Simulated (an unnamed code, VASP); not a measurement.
## SbPbBrO2 in VASP and in the unnamed code

Contents of INCAR:

```
SYSTEM = SbPbBrO2
  PREC = Accurate
  ENCUT = 520
  EDIFF = 1E-6
  ISMEAR = 0
  SIGMA = 0.05
  LREAL = .False.
  LASPH = .True.
  NELM = 100
  ALGO = Normal
  ISIF = 2
  LWAVE = .False.
  LCHARG = .False.
  NBANDS = 27
```

KPOINTS

```
regular mesh
0
Gamma
  10 10 10
  0 0 0
```

File POSCAR:

```
SbPbBrO2
1.0
   -1.9659650000      1.9659650000      6.5014280000
    1.9659650000     -1.9659650000      6.5014280000
    1.9659650000      1.9659650000     -6.5014280000
Sb Pb Br O
1 1 1 2
Direct
    0.3289460000      0.3289460000      0.0000000000
    0.6388140000      0.6388140000      0.0000000000
    0.9980070000      0.9980070000      0.0000000000
    0.7550170000      0.2550170000      0.5000000000
    0.2550170000      0.7550170000      0.5000000000
```

Input for the unnamed code:

```yaml
crystal:
  lattice:
    - [-1.965965, 1.965965, 6.501428]
    - [1.965965, -1.965965, 6.501428]
    - [1.965965, 1.965965, -6.501428]
  atoms:
    - { symbol: Sb, position: [0.328946, 0.328946, 0.0] }
    - { symbol: Pb, position: [0.638814, 0.638814, 0.0] }
    - { symbol: Br, position: [0.998007, 0.998007, 0.0] }
    - { symbol: O, position: [0.755017, 0.255017, 0.5] }
    - { symbol: O, position: [0.255017, 0.755017, 0.5] }
basis:
  ecutwfc: 420
kpoints:
  mp_grid: { grid: [10, 10, 10] }
hamiltonian:
  xc: lda
scf:
  occupations: { method: gaussian, width: 0.05 }
output:
  forces: true
  stress: true
  eigenvalues: true
```

Alike in both runs: task single point; functional LDA; k mesh 10 × 10 × 10; occupations gaussian, width 0.05 eV; no spin polarisation.

|  | VASP | unnamed code |
| --- | --- | --- |
| version | VASP 6.6.1 | unnamed code |
| potentials or method | VASP PAW LDA potentials, release 64 (Sb, Pb_d, Br, O) | scalar-relativistic, plane waves, PAW |
| plane-wave cutoff (eV) | 520 | 420 |
| valence electrons in the cell | 38 | 48 |

|  | VASP | unnamed code | unnamed code less VASP |
| --- | --- | --- | --- |
| gap on the k mesh at the Fermi level (eV) | 1.30 | 1.37 | +0.067 |
| least direct gap on the mesh (eV) | 2.09 | 2.14 | +0.058 |
| pressure (GPa) | -6.1 | -6.2 | -0.05 |
| traceless stress, the component that is largest in VASP (GPa) | 0.94 | 0.92 | -0.018 |
| rms of the force components (eV/Å) | 0.210 | 0.226 | +0.0161 |

LDA's correlation is that of Perdew and Zunger in VASP and of Perdew and Wang (1992) in the unnamed code. Atom by atom the forces differ by 0.016 eV/Å (rms over components). VASP's potentials hold 38 valence electrons a cell and the unnamed code's 48, so a difference there can come from the potentials and not from the codes.

Neither program's run includes spin-orbit coupling.

How long it took:

|  | VASP | unnamed code |
| --- | --- | --- |
| wall time | not given | 21 s |
| run on | 1 core | 1 thread |
| processor | Intel Xeon 6975P-C (Granite Rapids) | not recorded |
| launch command | `mpirun -np 1 vasp_std > vasp.out` | `dft run input.yaml --threads 1 --pin off --max-ram 1228MiB --backend cpu --events-out ev --progress --plain --runs-dir out` |

Each time is that of a single run on a shared host, so it is rough. A time includes anything else that the run computed. The unnamed code was a development build.
